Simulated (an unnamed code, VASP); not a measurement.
**Two plane-wave programs on Pd2PtS6**

```
CELL_PARAMETERS angstrom
6.17050 0.00000 0.00000
-3.08525 5.34381 0.00000
0.00000 0.00000 6.27309
ATOMIC_POSITIONS crystal
Pd 0.66667 0.33333 0.00000
Pd 0.33333 0.66667 0.00000
Pt 0.00000 0.00000 0.00000
S 0.66688 0.66688 0.19700
S 0.33312 0.00000 0.19700
S 0.00000 0.33312 0.19700
S 0.00000 0.66688 0.80300
S 0.66688 0.00000 0.80300
S 0.33312 0.33312 0.80300
```

Alike in both runs: task single point; functional PBE; k mesh 6 × 6 × 6; occupations gaussian, width 0.02 eV; no spin polarisation.

|  | VASP | unnamed code |
| --- | --- | --- |
| version | VASP 6.6.1 | unnamed code |
| potentials or method | VASP PAW PBE potentials, release 64 (Pd, Pt, S) | scalar-relativistic, plane waves, PAW |
| plane-wave cutoff (eV) | 520 | 420 |
| valence electrons in the cell | 66 | 90 |

```tsv
	VASP	unnamed code	unnamed code less VASP
gap on the k mesh at the Fermi level (eV)	1.00	1.00	0.000
least direct gap on the mesh (eV)	1.16	1.17	+0.004
pressure (GPa)	-0.3	0.0	+0.30
traceless stress, the component that is largest in VASP (GPa)	0.08	0.01	-0.073
rms of the force components (eV/Å)	0.017	0.003	-0.0133
```

Atom by atom the forces differ by 0.015 eV/Å (rms over components). The functional is the same, so the differences come from potentials, cutoffs and numerics. VASP's potentials hold 66 valence electrons a cell and the unnamed code's 90, so a difference there can come from the potentials and not from the codes.

Neither program's run includes spin-orbit coupling.

Cost of the runs:

- unnamed code: 60 s of wall time on 4 threads of an Arm Neoverse V1, started by `dft run input.yaml --threads 4 --pin off --max-ram 8192MiB --backend cpu --events-out ev --progress --plain --runs-dir out`.

Each time is that of a single run on a host shared with other jobs, which can slow it. A time includes anything else that the run computed. The unnamed code was a development build.
